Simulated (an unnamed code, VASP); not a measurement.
**One calculation of Al4Co, two programs**

```
CELL_PARAMETERS angstrom
4.42915 -0.38766 -0.36061
-0.39455 4.42557 -0.35694
-0.73585 -0.71494 8.88979
ATOMIC_POSITIONS crystal
Al 0.53987 0.95882 0.48422
Al 0.53894 0.96033 0.98565
Al 0.95987 0.53906 0.48565
Al 0.95827 0.53975 0.98424
Al 0.97059 0.97045 0.27189
Al 0.96984 0.97132 0.77188
Al 0.44873 0.45070 0.21789
Al 0.45149 0.44793 0.71779
Co 0.08039 0.08130 0.04043
Co 0.08201 0.08033 0.54036
```

Change from the starting cell: cell x2, atoms moved at random (sigma 0.1 Å) and cell strained at random (1.5 %), then relaxed without symmetry.

Alike in both runs: functional PBE; k mesh 6 × 6 × 4; occupations gaussian, width 0.2 eV; no spin polarisation.

The unnamed code relaxed the structure, and its values are those at the end. VASP's run is a single point on that final structure, the one shown.

```csv
,VASP,unnamed code
version,VASP 6.6.1,unnamed code
potentials or method,"VASP PAW PBE potentials, release 64 (Al, Co)","scalar-relativistic, plane waves, PAW"
plane-wave cutoff (eV),520,420
valence electrons in the cell,42,58
```

The unnamed code gave:

```
gap on the k mesh at the Fermi level (eV) : none
pressure (GPa)                            : 0.1
rms of the force components (eV/Å)        : 0.011
```

Question: Estimate VASP's values.

Answer: gap on the k mesh at the Fermi level (eV): none; pressure (GPa): 0.3; rms of the force components (eV/Å): 0.011.

A gap of «none» marks a metal or a gap that the smearing closes. VASP's potentials hold 42 valence electrons a cell and the unnamed code's 58, so a difference there can come from the potentials and not from the codes.

How long it took:

- unnamed code: 134 s of wall time on 1 thread of an AMD EPYC 9R05 (Zen 5), started by `dft run input.yaml --threads 1 --pin off --max-ram 2560MiB --backend cpu --events-out ev --progress --plain --runs-dir out`.

Each run was timed once on a shared host, so it is rough. The unnamed code's time covers its whole relaxation, of 11 steps. The unnamed code was a development build.
